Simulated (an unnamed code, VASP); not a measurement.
# SiO2: VASP beside the unnamed code

```
Si O
1.0
     4.02011    2.32101    2.63185
    -4.02011    2.32101    2.63185
     0.00000   -4.64202    2.63185
Si O
3 6
Direct
  0.71468 0.28532 0.50000
  0.50000 0.71468 0.28532
  0.28532 0.50000 0.71468
  0.30936 0.69064 0.50000
  0.50000 0.30936 0.69064
  0.69064 0.50000 0.30936
  0.00000 0.33403 0.66597
  0.66597 0.00000 0.33403
  0.33403 0.66597 0.00000
```

Alike in both runs: functional PBE; k mesh 6 × 6 × 6; occupations gaussian, width 0.02 eV; no spin polarisation.

The unnamed code relaxed the structure, and its values are those at the end. VASP's run is a single point on that final structure, the one shown.

|  | VASP | unnamed code |
| --- | --- | --- |
| version | VASP 6.6.1 | unnamed code |
| potentials or method | VASP PAW PBE potentials, release 64 (Si, O) | scalar-relativistic, plane waves, PAW |
| plane-wave cutoff (eV) | 600 | 420 |
| valence electrons in the cell | 48 | 48 |

|  | VASP | unnamed code | unnamed code less VASP |
| --- | --- | --- | --- |
| gap on the k mesh at the Fermi level (eV) | 5.57 | 5.57 | -0.002 |
| least direct gap on the mesh (eV) | 5.57 | 5.57 | -0.002 |
| pressure (GPa) | -0.1 | 0.0 | +0.08 |
| rms of the force components (eV/Å) | 0.022 | 0.001 | -0.0214 |

With one functional, cell and mesh, what is left measures potentials, basis and numerics.

Cost of the runs:

- unnamed code: 43 s of wall time on 2 threads of an Intel Xeon Platinum 8488C (Sapphire Rapids), started by `dft run input.yaml --threads 2 --pin off --max-ram 5120MiB --backend cpu --events-out ev --progress --plain --runs-dir out`.

Each run was timed once on a shared host, so it is rough. The unnamed code's time covers its whole relaxation, of 8 steps. The unnamed code was a development build.
